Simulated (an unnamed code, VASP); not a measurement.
# Two plane-wave programs on HfO2

```
CELL_PARAMETERS angstrom
5.11800 0.00000 0.00000
0.00000 5.18570 0.00000
-0.85866 0.00000 5.21387
ATOMIC_POSITIONS crystal
Hf 0.27550 0.46030 0.70800
Hf 0.72450 0.96030 0.79200
Hf 0.72450 0.53970 0.29200
Hf 0.27550 0.03970 0.20800
O 0.07420 0.16840 0.84670
O 0.92580 0.66840 0.65330
O 0.92580 0.83160 0.15330
O 0.07420 0.33160 0.34670
O 0.44870 0.74190 0.98010
O 0.55130 0.24190 0.51990
O 0.55130 0.25810 0.01990
O 0.44870 0.75810 0.48010
```

Alike in both runs: task relaxation of cell and atoms; functional PBEsol; dispersion D4; k mesh 5 × 5 × 5; occupations fermi-dirac, width 0.05 eV; no spin polarisation.

```csv
,VASP,unnamed code
version,VASP 6.6.1,unnamed code
potentials or method,"VASP PAW PBE potentials, release 64 (Hf_pv, O)",unnamed-code PAW
plane-wave cutoff (eV),600,420
valence electrons in the cell,88,152
```

VASP gave:

- relaxed volume (Å³/atom): 11.17
- relaxed length of the cell vector where the two differ most in proportion (Å): 5.217

Task: Estimate the unnamed code's values.

Result: Relaxed volume (Å³/atom): 11.32; relaxed length of the cell vector where the two differ most in proportion (Å): 5.246.

VASP's potentials were made for PBE, not for PBEsol. VASP's potentials hold 88 valence electrons a cell and the unnamed code's 152, so a difference there can come from the potentials and not from the codes.

Neither program's run includes spin-orbit coupling. Noted on the unnamed code's run: odd divisions of the mesh miss points on the zone boundary, where band edges often lie, so the gap on the mesh can be too wide; the plane-wave basis is chosen anew once the cell has moved, so the energies of steps on either side of that aren't comparable.

Time and hardware:

|  | VASP | unnamed code |
| --- | --- | --- |
| wall time | not given | 116 s |
| run on | 1 core | 4 threads |
| processor | virtual AMD Turin | Intel Xeon at 2.5 GHz (Skylake/Cascade Lake) |
| launch command | `mpirun -np 1 vasp_std > vasp.out` | `dft run input.yaml --threads 4 --pin off --max-ram 11264MiB --backend cpu --events-out ev --progress --plain --runs-dir out` |

Each run was timed once on a shared host, so it is rough. The unnamed code's time covers its whole relaxation, of 10 steps. The unnamed code was a development build. These times show the scale of the cost.
